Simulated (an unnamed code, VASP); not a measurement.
**ScSF in VASP and in the unnamed code**

```
Sc S F
1.0
     0.00242    0.00032   -3.61079
     1.84473   -3.19234   -0.00095
    -5.53125   -3.19059    0.00409
Sc S F
2 2 2
Direct
  0.50001 0.00021 0.66644
  0.50002 0.50013 0.16643
  0.99999 0.49982 0.83355
  0.00000 0.99985 0.33355
  0.50000 0.50003 0.50002
  0.49999 0.99996 0.00002
```

Change from the starting cell: cell x2, atoms moved at random (sigma 0.05 Å) and cell strained at random (1.5 %), then relaxed without symmetry.

Alike in both runs: functional PBE; dispersion D3(BJ); k mesh 4 × 4 × 2; occupations gaussian, width 0.1 eV; no spin polarisation.

The unnamed code relaxed the structure, and its values are those at the end. VASP's run is a single point on that final structure, the one shown.

```csv
,VASP,unnamed code
version,VASP 6.6.1,unnamed code
potentials or method,"VASP PAW PBE potentials, release 64 (Sc_sv, S, F), cutoff 520 eV","scalar-relativistic, plane waves, PAW"
valence electrons in the cell,48,48
```

```tsv
	VASP	unnamed code	unnamed code less VASP
gap on the k mesh at the Fermi level (eV)	1.08	1.08	+0.007
least direct gap on the mesh (eV)	1.08	1.08	+0.007
pressure (GPa)	0.4	0.1	-0.35
```

The k mesh is coarse, so the values compare programs but aren't converged.

Cost of the runs:

- unnamed code: 23 s of wall time on 1 thread of an Arm Neoverse V2, started by `dft run input.yaml --threads 1 --pin off --max-ram 2048MiB --backend cpu --events-out ev --progress --plain --runs-dir out`.

Each run was timed once on a host shared with other jobs, which can slow it. The unnamed code's time covers its whole relaxation, of 6 steps. The unnamed code was a development build. These times show the scale of the cost.
